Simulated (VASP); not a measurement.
Input of a VASP 6.6.1 run:

The input INCAR:

```
SYSTEM = SnSeS
  PREC = Accurate
  ENCUT = 520
  EDIFF = 1E-6
  ISMEAR = 0
  SIGMA = 0.02
  LREAL = .False.
  LASPH = .True.
  NELM = 100
  ALGO = Normal
  ISIF = 2
  LWAVE = .False.
  LCHARG = .False.
  LDIPOL = .True.
  IDIPOL = 3
  DIPOL = 0.5 0.5 0.500
  GGA = PE
  IVDW = 12
  IBRION = 2
  NSW = 60
  EDIFFG = -0.01
```

File KPOINTS:

```
regular mesh
0
Gamma
  9 9 1
  0 0 0
```

POSCAR

```
SnSeS
1.0
    3.9323763895      0.0000000000      0.0000000000
   -1.9661881948      3.2433693815      0.0000000000
    0.0000000000      0.0000000000     32.0000000000
Sn S Se
1 1 1
Direct
    0.0000000000      0.0000000000      0.5016379067
    0.3333333333      0.6666666667      0.5473668181
    0.6666666667      0.3333333333      0.4509952752
```

Potentials or basis: VASP PAW PBE potentials, release 64 (Sn_d, S, Se).

Launch:

```sh
$ cat potpaw_PBE.64/Sn_d/POTCAR potpaw_PBE.64/S/POTCAR potpaw_PBE.64/Se/POTCAR > POTCAR
$ mpirun -np 1 vasp_std > vasp.out
```

Task: Estimate the energy gained by relaxing.

Result: 2.9 meV/atom.

Task: Predict the band gap on the k mesh.

Result: 0.84 eV (least direct gap 1.42 eV).

Task: What does it give for the dispersion energy per atom?

Result: -0.231 eV.

Final structure:
```
Sn S Se
1.0
     3.93238    0.00000    0.00000
    -1.96619    3.24337    0.00000
     0.00000    0.00000   32.00000
Sn S Se
1 1 1
Direct
  0.00079 0.00159 0.50165
  0.33277 0.66555 0.54640
  0.66643 0.33287 0.45194
```

Caveat: the cell differs from its parent crystal (strain along x +0.050); spin-orbit coupling is left out, which moves the levels of the heavy elements.

The PBE+D3(BJ) relaxation behind this (3 atoms in its input) took 5 min on one MPI rank of Intel Xeon 6975P-C (Granite Rapids). The host was shared with other jobs.
